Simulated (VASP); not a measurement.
Wanted: the native input for a VASP 6.6.1 run.

| Property | Result |
| --- | --- |
| Task | single point |
| Functional | PBE |
| Dispersion | D3(BJ) |
| Potentials or basis | VASP PAW PBE potentials, release 64 (Ta_pv, S) |
| Cutoff | 520 eV |
| k mesh | 1 × 1 × 1 |
| Occupations | fermi-dirac, width 0.05 eV |
| Spin | no spin polarisation |
| Dipole correction | no |
| Further INCAR settings | LREAL = Auto; ALGO = Normal; EDIFF = 1e-07; NBANDS = 110 |

The structure of TaS2 lies in POSCAR:

```
TaS2
1.0
    6.6789100000      0.0000000000      0.0000000000
    0.0000000000     23.4846010000      0.0000000000
    0.0000000000      0.0000000000     16.3086950000
Ta S
8 16
Direct
    0.9383716804      0.7500020971      0.0613169846
    0.8116144700      0.2500021184      0.1932282135
    0.4383649428      0.7500020971      0.0613169846
    0.3116077324      0.2500021184      0.1932282135
    0.1883540877      0.7500020971      0.2351628993
    0.0616118498      0.2500021184      0.3663505878
    0.6883608253      0.7500020971      0.2351628993
    0.5616036150      0.2500021184      0.3663505878
    0.8116144700      0.3159474585      0.0912887267
    0.8116144700      0.1840525202      0.0912887267
    0.9383716804      0.6824173849      0.1595774524
    0.9383716804      0.8175825512      0.1595774524
    0.3116077324      0.3159474585      0.0912887267
    0.3116077324      0.1840525202      0.0912887267
    0.4383799153      0.6824173849      0.1595774524
    0.4383799153      0.8175825512      0.1595774524
    0.0616118498      0.3173994738      0.2670906532
    0.0616118498      0.1826005049      0.2670906532
    0.1883840327      0.6786021189      0.3297136895
    0.1883840327      0.8213978172      0.3297136895
    0.5616036150      0.3173994738      0.2670906532
    0.5616036150      0.1826005049      0.2670906532
    0.6883757978      0.6786021189      0.3297136895
    0.6883757978      0.8213978172      0.3297136895
```

The input as run:

INCAR

```
ALGO = Normal
EDIFF = 1E-7
ENCUT = 520
GGA = PE
ISIF = 2
ISMEAR = -1
IVDW = 12
LASPH = True
LCHARG = False
LREAL = Auto
LWAVE = False
NBANDS = 110
NELM = 60
PREC = Accurate
SIGMA = 0.05
```

KPOINTS

```
k-points
0
Gamma
  1 1 1
```

Potentials or basis: VASP PAW PBE potentials, release 64 (Ta_pv, S).

The run is started by

```console
$ cat potpaw_PBE.64/Ta_pv/POTCAR potpaw_PBE.64/S/POTCAR > POTCAR
$ mpirun -np 1 vasp_gam > vasp.out
```

Results of the run:

```
Largest force              : 0.436 eV/Å
Dispersion energy per atom : -0.175 eV
```

Caveat: the k points lie up to 0.94 Å⁻¹ apart, too coarse for converged energies, forces and pressures.

Wall time 27 min on 1 thread of AMD EPYC 7R32 (Zen 2), on a shared host, peak memory 1.7 GiB.
